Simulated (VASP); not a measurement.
Here is a VASP 6.6.1 calculation.

File INCAR:

```
SYSTEM = Ta6F
  PREC = Accurate
  ENCUT = 520
  EDIFF = 1E-7
  ISMEAR = 0
  SIGMA = 0.1
  LREAL = .FALSE.
  LASPH = .TRUE.
  NELM = 150
  ALGO = Normal
  ISIF = 2
  LWAVE = .FALSE.
  LCHARG = .FALSE.
  ISPIN = 2
  MAGMOM = 0 0 0 0 0 0 1
  LORBIT = 11
  LMAXMIX = 4
  LDIPOL = .TRUE.
  IDIPOL = 3
  DIPOL = 0.5 0.5 0.329
  NBANDS = 50
```

KPOINTS

```
regular mesh
0
G
  6 6 1
  0 0 0
```

The input POSCAR:

```
Ta6F
1.0
    4.6002247516      0.0000000000      0.0000000000
   -2.3001123758      3.9839114980      0.0000000000
    0.0000000000      0.0000000000     21.4017722141
Ta F
6 1
Direct
    0.6666666667      0.3333333333      0.1869004099
    0.3333333333      0.6666666667      0.2307760729
    0.0000000000      0.0000000000      0.2746517360
    0.6666666667      0.3333333333      0.3157775353
    0.3333333333      0.6666666667      0.3543568624
    0.0000000000      0.0000000000      0.3925736677
    0.2222222222     -0.2222222222      0.5481682590
```

Potentials or basis: VASP PAW LDA potentials, release 64 (Ta_pv, F).

Launch:

```bash
$ cat potpaw_LDA.64/Ta_pv/POTCAR potpaw_LDA.64/F/POTCAR > POTCAR
$ mpirun -np 1 vasp_std > vasp.out
```

(1) Predict the largest force.

(2) What does it give for the net moment?

## Answers

(1) 2.284 eV/Å.

(2) 0.05 μB per cell.

Time and hardware: the LDA single point behind this (7 atoms in its input) needed 1.8 h (wall time) on one MPI rank of virtual AMD Turin. The host was shared with other jobs, which can slow a run.
